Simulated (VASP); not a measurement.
# Cs8In4Ag3Cl24 (a cell with a defect) in VASP: notebook

Cs8In4Ag3Cl24 (a cell with a defect) is run at these levels: PBE+D3(BJ); tasks: single point.

Everything below comes from runs of VASP 6.6.1. Logs are shortened: lines on timing, memory, paths and dates and some standing lists are left out, and cuts for length are marked.

## Step 1: The cell of the first run

The cell holds a defect, 39 atoms: a = 10.680 Å, b = 10.680 Å, c = 10.680 Å, α = 90.00°, β = 90.00°, γ = 90.00°.

## Step 2: Single point, PBE+D3(BJ)

Contents of INCAR:

```
SYSTEM = Cs8In4Ag3Cl24
  PREC = Accurate
  ENCUT = 400
  EDIFF = 1E-6
  ISMEAR = -1
  SIGMA = 0.05
  LREAL = Auto
  LASPH = .True.
  NELM = 120
  ALGO = Normal
  ISIF = 2
  LWAVE = .False.
  LCHARG = .True.
  GGA = PE
  IVDW = 12
  LELF = .True.
  LVHAR = .True.
  NBANDS = 188
  NELECT = 326.0
  GGA_COMPAT = .False.
```

Contents of KPOINTS:

```
Automatic mesh
0
Gamma
  1 1 1
  0 0 0
```

Contents of POSCAR:

```
Cs8In4Ag3Cl24
1.0
   10.6804000000      0.0000000000      0.0000000000
    0.0000000000     10.6804000000      0.0000000000
    0.0000000000      0.0000000000     10.6804000000
Cs In Ag Cl
8 4 3 24
Direct
    0.7433148571      0.7655705779      0.7605988540
    0.2182596157      0.2441387963      0.2425190068
    0.2354406202      0.2576963410      0.7529774166
    0.7737818808      0.7270701472      0.2629115014
    0.2368731508      0.7611699936      0.2849799633
    0.7212932100      0.2576682521      0.7662915247
    0.7350661024      0.2566757799      0.2640444178
    0.2362177447      0.7418542377      0.7636511741
   -0.0089603386      0.0200647916     -0.0092599528
    0.4936800120      0.4893543313      0.0010392869
    0.4956649564      0.0170873750      0.5032863938
   -0.0111606307      0.4855810644      0.5114883338
    0.4753660912      0.5196528220      0.5081925771
   -0.0279296656     -0.0275832366      0.4847009475
    0.4884648515      0.0011610052     -0.0017883225
    0.2360304857      0.4809651324      0.4814051908
    0.5363469533      0.5328826636      0.2500093629
    0.7504400584      0.5022564698      0.5081551253
    0.4894011460      0.2676304258      0.4807872364
    0.4901595446      0.7605239504      0.5089416127
    0.4690273773      0.5035017415      0.7645406539
    0.7327253661     -0.0098779072      0.4809370436
   -0.0043631325      0.0055990412      0.2329500768
    0.2681079360     -0.0189974158      0.5165349612
    0.0208980937      0.7296168683      0.5136324482
    0.0121718288      0.2369386914      0.4928747987
   -0.0018351373      0.0045410284      0.7480993221
    0.7346073181      0.4826879143     -0.0273491630
   -0.0142972173      0.4538687690      0.7436706490
    0.2522845586      0.4785869443      0.0030148684
    0.0113853414      0.2514699824     -0.0183700985
   -0.0054117823      0.7726208756      0.0050372645
    0.0097936407      0.5282760945      0.2582113029
    0.2410490244     -0.0049155462     -0.0037170892
    0.5183513726      0.0120688364      0.7366390772
    0.7506834950      0.0247649901      0.0051028051
    0.5081925771      0.7471630276      0.0021722033
    0.4901127299      0.2599340849      0.0434347028
    0.4946069436     -0.0036140969      0.2807104603
```

Potentials or basis: VASP PAW PBE potentials, release 64 (Cs_sv, In_d, Ag, Cl).

Command:

```console
$ cat potpaw_PBE.64/Cs_sv/POTCAR potpaw_PBE.64/In_d/POTCAR potpaw_PBE.64/Ag/POTCAR potpaw_PBE.64/Cl/POTCAR > POTCAR
$ mpirun -np 1 vasp_gam > vasp.out
```

OUTCAR:

```text
SYSTEM = Cs8In4Ag3Cl24
   PREC = Accurate
   ENCUT = 400
   EDIFF = 1E-6
   ISMEAR = -1
   LREAL = Auto
   LASPH = .True.
   NELM = 120
   ISIF = 2
   GGA = PE
   IVDW = 12
   NELECT = 326.0
 IVDW          = 12

 ion  position               nearest neighbor table
   1  0.743  0.766  0.761-
   2  0.218  0.244  0.243-
   3  0.235  0.258  0.753-
   4  0.774  0.727  0.263-
   5  0.237  0.761  0.285-
   6  0.721  0.258  0.766-
   7  0.735  0.257  0.264-
   8  0.236  0.742  0.764-
   9  0.991  0.020  0.991-  31 2.48  36 2.57  23 2.59  27 2.60  32 2.65  34 2.68
  10  0.494  0.489  0.001-  38 2.49  21 2.54  30 2.58  28 2.59  17 2.74  37 2.76
  11  0.496  0.017  0.503-  39 2.39  24 2.46  35 2.50  22 2.56  19 2.69  20 2.74
  12  0.989  0.486  0.511-  29 2.50  18 2.55  25 2.63  16 2.66  26 2.67  33 2.75
  13  0.475  0.520  0.508-  20 2.58  16 2.61  19 2.71  21 2.74  17 2.84  18 2.94
  14  0.972  0.972  0.485-  22 2.56  25 2.66  23 2.72  27 2.85  26 2.86
  15  0.488  0.001  0.998-  34 2.64  37 2.72  38 2.81  36 2.81  35 2.81  39 3.02
  16  0.236  0.481  0.481-  13 2.61  12 2.66
  17  0.536  0.533  0.250-  10 2.74  13 2.84
  18  0.750  0.502  0.508-  12 2.55  13 2.94
  19  0.489  0.268  0.481-  11 2.69  13 2.71
  20  0.490  0.761  0.509-  13 2.58  11 2.74
  21  0.469  0.504  0.765-  10 2.54  13 2.74
  22  0.733  0.990  0.481-  11 2.56  14 2.56
  23  0.996  0.006  0.233-   9 2.59  14 2.72
  24  0.268  0.981  0.517-  11 2.46
  25  0.021  0.730  0.514-  12 2.63  14 2.66
  26  0.012  0.237  0.493-  12 2.67  14 2.86
  27  0.998  0.005  0.748-   9 2.60  14 2.85
  28  0.735  0.483  0.973-  10 2.59
  29  0.986  0.454  0.744-  12 2.50
  30  0.252  0.479  0.003-  10 2.58
  31  0.011  0.251  0.982-   9 2.48
  32  0.995  0.773  0.005-   9 2.65
  33  0.010  0.528  0.258-  12 2.75
  34  0.241  0.995  0.996-  15 2.64   9 2.68
  35  0.518  0.012  0.737-  11 2.50  15 2.81
  36  0.751  0.025  0.005-   9 2.57  15 2.81
  37  0.508  0.747  0.002-  15 2.72  10 2.76
  38  0.490  0.260  0.043-  10 2.49  15 2.81
  39  0.495  0.996  0.281-  11 2.39  15 3.02

  LATTYP: Found a simple cubic cell.
 ALAT       =    10.6804000000

  Lattice vectors:

 A1 = (  10.6804000000,   0.0000000000,   0.0000000000)
 A2 = (   0.0000000000,  10.6804000000,   0.0000000000)
 A3 = (   0.0000000000,   0.0000000000,  10.6804000000)

Analysis of symmetry for initial positions (statically):
=====================================================================
 Subroutine PRICEL returns:
 Original cell was already a primitive cell.

 Routine SETGRP: Setting up the symmetry group for a
 simple cubic supercell.

 Subroutine GETGRP returns: Found  1 space group operations
 (whereof  1 operations were pure point group operations)
 out of a pool of 48 trial point group operations.

The static configuration has the point symmetry C_1 .

Analysis of symmetry for dynamics (positions and initial velocities):
=====================================================================
 Subroutine PRICEL returns:
 Original cell was already a primitive cell.

 Routine SETGRP: Setting up the symmetry group for a
 simple cubic supercell.

 Subroutine GETGRP returns: Found  1 space group operations
 (whereof  1 operations were pure point group operations)
 out of a pool of 48 trial point group operations.

The dynamic configuration has the point symmetry C_1 .

 Subroutine INISYM returns: Found  1 space group operations
 (whereof  1 operations are pure point group operations),
 and found     1 'primitive' translations

----------------------------------------------------------------------------------------

                                     Primitive cell

  volume of cell :    1218.3233

  direct lattice vectors                    reciprocal lattice vectors
    10.680400000  0.000000000  0.000000000     0.093629452  0.000000000  0.000000000
     0.000000000 10.680400000  0.000000000     0.000000000  0.093629452  0.000000000
     0.000000000  0.000000000 10.680400000     0.000000000  0.000000000  0.093629452

  length of vectors
    10.680400000 10.680400000 10.680400000     0.093629452  0.093629452  0.093629452

  position of ions in fractional coordinates (direct lattice)
     0.743314857  0.765570578  0.760598854
     0.218259616  0.244138796  0.242519007
     0.235440620  0.257696341  0.752977417
     0.773781881  0.727070147  0.262911501
     0.236873151  0.761169994  0.284979963
     0.721293210  0.257668252  0.766291525
[... 31 lines left out ...]
     0.490112730  0.259934085  0.043434703
     0.494606944  0.996385903  0.280710460

  ion indices of the primitive-cell ions
   primitive index   ion index
                 1           1
                 2           2
                 3           3
                 4           4
                 5           5
                 6           6
[... 31 lines left out ...]
                38          38
                39          39

----------------------------------------------------------------------------------------

 KPOINTS: Automatic mesh

Automatic generation of k-mesh.
 Grid dimensions read from file:
 generate k-points for:    1    1    1

 Generating k-lattice:

  Cartesian coordinates                     Fractional coordinates (reciprocal lattice)
     0.093629452  0.000000000  0.000000000     1.000000000  0.000000000  0.000000000
     0.000000000  0.093629452  0.000000000     0.000000000  1.000000000  0.000000000
     0.000000000  0.000000000  0.093629452     0.000000000  0.000000000  1.000000000

  Length of vectors
     0.093629452  0.093629452  0.093629452

  Shift w.r.t. Gamma in fractional coordinates (k-lattice)
     0.000000000  0.000000000  0.000000000

 Subroutine IBZKPT returns following result:
 ===========================================

 Found      1 irreducible k-points:

 Following reciprocal coordinates:
            Coordinates               Weight
  0.000000  0.000000  0.000000      1.000000
   k-points           NKPTS =      1   k-points in BZ     NKDIM =      1   number of bands    NBANDS=    188
   number of dos      NEDOS =    301   number of ions     NIONS =     39
   total plane-waves  NPLWV = 343000
   dimension x,y,z NGX =    70 NGY =   70 NGZ =   70
   dimension x,y,z NGXF=   140 NGYF=  140 NGZF=  140
   ions per type =               8   4   3  24
   NGX,Y,Z   is equivalent  to a cutoff of  10.90, 10.90, 10.90 a.u.
   NGXF,Y,Z  is equivalent  to a cutoff of  21.79, 21.79, 21.79 a.u.
 SYSTEM =  Cs8In4Ag3Cl24
   PREC   = accura    normal or accurate (medium, high low for compatibility)
   ISTART =      0    job   : 0-new  1-cont  2-samecut
   ICHARG =      2    charge: 1-file 2-atom 10-const
   ISPIN  =      1    spin polarized calculation?
   LNONCOLLINEAR =      F non collinear calculations
   LSORBIT =      F    spin-orbit coupling
   LASPH  =      T    aspherical Exc in radial PAW
   ENCUT  =  400.0 eV  29.40 Ry    5.42 a.u.  17.42 17.42 17.42*2*pi/ulx,y,z
   NELM   =    120;   NELMIN=  2; NELMDL= -5     # of ELM steps
   EDIFF  = 0.1E-05   stopping-criterion for ELM
   LREAL  =      T    real-space projection
   EDIFFG = 0.1E-04   stopping-criterion for IOM
   NSW    =      0    number of steps for IOM
   IBRION =     -1    ionic relax: 0-MD 1-quasi-New 2-CG
   NFREE  =      0    steps in history (QN), initial steepest desc. (CG)
   ISIF   =      2    stress and relaxation
   ISYM   =      2    0-nonsym 1-usesym 2-fastsym
   POTIM  = 0.5000    time-step for ionic-motion
   TEBEG  =    0.0;   TEEND  =   0.0 temperature during run
   PSTRESS=    0.0 pullay stress
   NELECT =     326.0000    total number of electrons
   NUPDOWN=      -1.0000    fix difference up-down
   EMIN   =  10.00;   EMAX   =-10.00  energy-range for DOS
   EFERMI =   0.00;   METHOD = LEGACY
   ISMEAR =    -1;   SIGMA  =   0.05  broadening in eV -4-tet -1-fermi 0-gaus
   EFERMI_NEDOS =   21; number of points for ismear=-14 and -15
   IALGO  =     38    algorithm
   IMIX   =      4    mixing-type and parameters
     AMIX     =   0.40;   BMIX     =  1.00
     AMIX_MAG =   1.60;   BMIX_MAG =  1.00
  volume/ion in A,a.u.               =      31.24       210.81
  Fermi-wavevector in a.u.,A,eV,Ry     =   1.054937  1.993542 15.141815  1.112892
  Thomas-Fermi vector in A             =   2.190116
   LORBIT       =      0    0 simple, 1 ext, 2 COOP (PROOUT), +10 PAW based schemes
   GGA     = PE    functional components
   LHFCALC =     F    Hartree Fock is set to
   AEXX    =    0.0000 exact exchange contribution
   IVDW    =    12    specifies the selected vdW correction
   LEPSILON=     F    determine dielectric tensor
   LRPA    =     F    only Hartree local field effects (RPA)
 non-spin polarized calculation
  energy-cutoff  :      400.00
  volume of cell :     1218.32
 maximum number of plane-waves:     11060
 NGX is ok and might be reduce to    70
   NGX = 35   NGY = 35   NGZ = 35

 number of electron     326.0000012 magnetization

 Free energy of the ion-electron system (eV)
  ---------------------------------------------------
  ext. energy  EPLUGINS =         0.00000000
  ---------------------------------------------------
  free energy    TOTEN  =      -121.62825731 eV

  energy without entropy =     -121.62825135  energy(sigma->0) =     -121.62825433

 E-fermi :   1.3745     XC(G=0):  -8.2024

 val. band max:        0.7192345978   @ k =   0.0000   0.0000   0.0000
 cond. band min:       2.0279820885   @ k =   0.0000   0.0000   0.0000
 fundamental gap:      1.3087474907
 Fermi energy:         1.3745099120

 k-point     1 :       0.0000    0.0000    0.0000
  band No.  band energies     occupation
      1     -19.2289      2.00000
      2     -19.1383      2.00000
      3     -19.1150      2.00000
      4     -19.1019      2.00000
      5     -19.0049      2.00000
      6     -18.9207      2.00000
[... 167 lines left out ...]
    174       6.3221      0.00000
    175       6.3897      0.00000
 [bands above 175 left out]

------------------------ aborting loop because EDIFF is reached ----------------------------------------

 Edisp (eV)   -8.10500

 E8    (eV) :    -3.6226

  FORCE on cell =-STRESS in cart. coord.  units (eV):
  Direction    XX          YY          ZZ          XY          YZ          ZX
  --------------------------------------------------------------------------------------
  -------------------------------------------------------------------------------------
  Total       1.96210    -1.99233     1.59537     0.03592     2.29703     0.81350
  in kB       2.58029    -2.62005     2.09802     0.04723     3.02075     1.06981
  external pressure =        0.69 kB  Pullay stress =        0.00 kB

 VOLUME and BASIS-vectors are now :
 -----------------------------------------------------------------------------
  energy-cutoff  :      400.00
  volume of cell :     1218.32
      direct lattice vectors                 reciprocal lattice vectors
    10.680400000  0.000000000  0.000000000     0.093629452  0.000000000  0.000000000
     0.000000000 10.680400000  0.000000000     0.000000000  0.093629452  0.000000000
     0.000000000  0.000000000 10.680400000     0.000000000  0.000000000  0.093629452

 POSITION                                       TOTAL-FORCE (eV/Angst)
 -----------------------------------------------------------------------------------
      7.93890      8.17660      8.12350         0.050406     -0.176730      0.052184
      2.33110      2.60750      2.59020         0.152352      0.140986      0.013801
      2.51460      2.75230      8.04210         0.126868     -0.143606     -0.107304
      8.26430      7.76540      2.80800        -0.115244      0.314977     -0.228362
      2.52990      8.12960      3.04370         0.215321     -0.153649     -0.446259
      7.70370      2.75200      8.18430         0.206973     -0.032212     -0.226427
[... 31 lines left out ...]
      5.23460      2.77620      0.46390         0.045606     -0.511971     -0.146847
      5.28260     10.64180      2.99810        -0.114132      0.053203     -1.176990
 -----------------------------------------------------------------------------------
    total drift:                                0.000031      0.002652     -0.002637

  FREE ENERGIE OF THE ION-ELECTRON SYSTEM (eV)
  ---------------------------------------------------
  free  energy   TOTEN  =      -129.7332588837 eV

  energy  without entropy=     -129.7332529167  energy(sigma->0) =     -129.73325590
```

Wall time 8.6 min (1 thread of Intel Xeon 8259CL, shared host); peak memory 0.72 GiB.

Results:

```yaml
Free_energy: -129.7333 eV
Largest_force: 1.184 eV/Å
Dispersion_energy_per_atom: -0.208 eV
```

Forces on the atoms (eV/Å):
```
Cs   0.050 -0.177  0.052
Cs   0.152  0.141  0.014
Cs   0.127 -0.144 -0.107
Cs  -0.115  0.315 -0.228
Cs   0.215 -0.154 -0.446
Cs   0.207 -0.032 -0.226
Cs   0.170  0.061 -0.106
Cs   0.017  0.008  0.147
In   0.199 -0.753 -0.074
In   0.060  0.843  0.517
In  -0.023 -0.065  0.397
In   0.351 -0.199 -0.615
Ag   0.212 -0.075 -0.176
Ag   0.322  0.255  0.163
Ag   0.053 -0.108  0.111
Cl  -0.356  0.056  0.292
Cl  -0.468 -0.349 -0.498
Cl   0.349 -0.069  0.028
Cl   0.075 -0.618  0.263
Cl   0.208 -0.062  0.209
Cl   0.165 -0.135 -0.106
Cl   0.147  0.122  0.215
Cl  -0.007  0.054  0.212
Cl  -0.583  0.391  0.171
Cl  -0.301  0.177  0.299
Cl  -0.323  0.290 -0.094
Cl  -0.133 -0.040  0.159
Cl  -0.589  0.222  0.276
Cl   0.106  0.490 -0.505
Cl   0.673  0.334  0.180
Cl  -0.215 -0.470  0.292
Cl  -0.128  0.646 -0.246
Cl  -0.276 -0.577  0.778
Cl   0.006  0.100 -0.027
Cl  -0.111  0.114  0.169
Cl  -0.069 -0.048 -0.063
Cl  -0.101 -0.088 -0.102
Cl   0.046 -0.512 -0.147
Cl  -0.114  0.053 -1.177
```

Caveat: the k points lie up to 0.59 Å⁻¹ apart; the cell carries a net charge on a neutralising background, which shifts energy and pressure; the cell is charged against a uniform background, so pressure and absolute levels hang on convention; spin-orbit coupling is left out, which moves the levels of the heavy elements.

(Continued in part 2 of 2.)
